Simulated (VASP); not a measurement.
ZrS2, 3 atoms in the cell. The cell holds a slab with vacuum, 3 atoms: a = 3.542 Å, b = 3.542 Å, c = 32.000 Å, α = 90.00°, β = 90.00°, γ = 120.00°. 

```yaml
Program: VASP 6.6.1
Task: single point
Functional: PBE
Dispersion: D3(BJ)
Potentials_or_basis: VASP PAW PBE potentials, release 64 (Zr_sv, S)
Cutoff: 400 eV
k_mesh: 9 × 9 × 1
Occupations: gaussian, width 0.02 eV
Spin: no spin polarisation
Dipole_correction: yes
Further_INCAR_settings: ALGO = Normal; EDIFF = 1e-06; NBANDS = 19; NELMDL = -8
```

Potentials or basis: VASP PAW PBE potentials, release 64 (Zr_sv, S).

Run with:

```sh
$ cat potpaw_PBE.64/Zr_sv/POTCAR potpaw_PBE.64/S/POTCAR > POTCAR
$ mpirun -np 1 vasp_std > vasp.out
```

Hardware: 1 thread of Intel(R) Xeon(R) 6975P-C (Granite Rapids), on a shared host.

Task: How long does it take, and how much memory?

Result: Run time: 41 s on 1 thread of Intel(R) Xeon(R) 6975P-C (Granite Rapids), on a shared host, peak memory 0.35 GiB. Counts: scf iterations 25, k points 12.
